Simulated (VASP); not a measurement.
Write the native input for VASP 6.6.1 that does the following.

| Quantity | Value |
| --- | --- |
| Task | single point |
| Functional | LDA |
| Potentials or basis | VASP PAW LDA potentials, release 64 (Cu, O) |
| Cutoff | 600 eV |
| k mesh | 2 × 2 × 2, shifted |
| Occupations | gaussian, width 0.01 eV |
| Spin | no spin polarisation |
| Dipole correction | no |
| Further INCAR settings | LREAL = Auto; ALGO = Normal; EDIFF = 1e-06; NBANDS = 223 |

The structure of Cu2O lies in POSCAR:

```
Cu2O
1.0
    4.1663105654      4.1663105654      4.1663105654
    0.0000000000     -8.3326211309      4.1663105654
    4.1663105654      0.0000000000     -8.3326211309
Cu O
28 14
Direct
    0.3928571429      0.0714285714      0.8571428571
    0.5357142857      0.6428571429      0.7142857143
    0.8214285714      0.7857142857      0.4285714286
    0.1071428571      0.9285714286      0.1428571429
    0.6785714286      0.2142857143      0.5714285714
    0.9642857143      0.3571428571      0.2857142857
    0.2500000000      0.5000000000      0.0000000000
    0.5357142857      0.1428571429      0.2142857143
    0.6785714286      0.7142857143      0.0714285714
    0.9642857143      0.8571428571      0.7857142857
    0.2500000000      0.0000000000      0.5000000000
    0.8214285714      0.2857142857      0.9285714286
    0.1071428571      0.4285714286      0.6428571429
    0.3928571429      0.5714285714      0.3571428571
    0.3214285714      0.7857142857      0.9285714286
    0.4642857143      0.3571428571      0.7857142857
    0.7500000000      0.5000000000      0.5000000000
    0.0357142857      0.6428571429      0.2142857143
    0.6071428571      0.9285714286      0.6428571429
    0.8928571429      0.0714285714      0.3571428571
    0.1785714286      0.2142857143      0.0714285714
    0.7500000000      1.0000000000      1.0000000000
    0.8928571429      0.5714285714      0.8571428571
    0.1785714286      0.7142857143      0.5714285714
    0.4642857143      0.8571428571      0.2857142857
    0.0357142857      0.1428571429      0.7142857143
    0.3214285714      0.2857142857      0.4285714286
    0.6071428571      0.4285714286      0.1428571429
    0.5000000000      0.0000000000      0.0000000000
    0.6428571429      0.5714285714      0.8571428571
    0.9285714286      0.7142857143      0.5714285714
    0.2142857143      0.8571428571      0.2857142857
    0.7857142857      0.1428571429      0.7142857143
    0.0714285714      0.2857142857      0.4285714286
    0.3571428571      0.4285714286      0.1428571429
    0.1428571429      0.5714285714      0.8571428571
    0.2857142857      0.1428571429      0.7142857143
    0.5714285714      0.2857142857      0.4285714286
    0.8571428571      0.4285714286      0.1428571429
    0.4285714286      0.7142857143      0.5714285714
    0.7142857143      0.8571428571      0.2857142857
    1.0000000000      0.0000000000      0.0000000000
```

One way to write it, as run:

INCAR

```
PREC = Accurate ; ENCUT = 600
EDIFF = 1E-6 ; ISMEAR = 0
SIGMA = 0.01 ; LREAL = Auto
LASPH = True ; NELM = 120
ALGO = Normal ; ISIF = 2
LWAVE = False ; LCHARG = True
LELF = True ; LVHAR = True
NBANDS = 223 ; GGA_COMPAT = False
```

KPOINTS

```
Automatic mesh
0
Gamma
  2 2 2
  0.5 0.5 0.5
```

Potentials or basis: VASP PAW LDA potentials, release 64 (Cu, O).

The run is started by

```console
$ cat potpaw_LDA.64/Cu/POTCAR potpaw_LDA.64/O/POTCAR > POTCAR
$ mpirun -np 1 vasp_std > vasp.out
```

Results of the run:

The pressure is 1.1 GPa. The largest force is 0.004 eV/Å. The band gap on the k mesh is 1.23 eV.

Caveat: a shifted mesh leaves out Γ, where band edges can lie.

Wall time 11 min on 1 thread of Intel(R) Xeon(R) Platinum 8488C (Sapphire Rapids), on a shared host, peak memory 0.64 GiB.
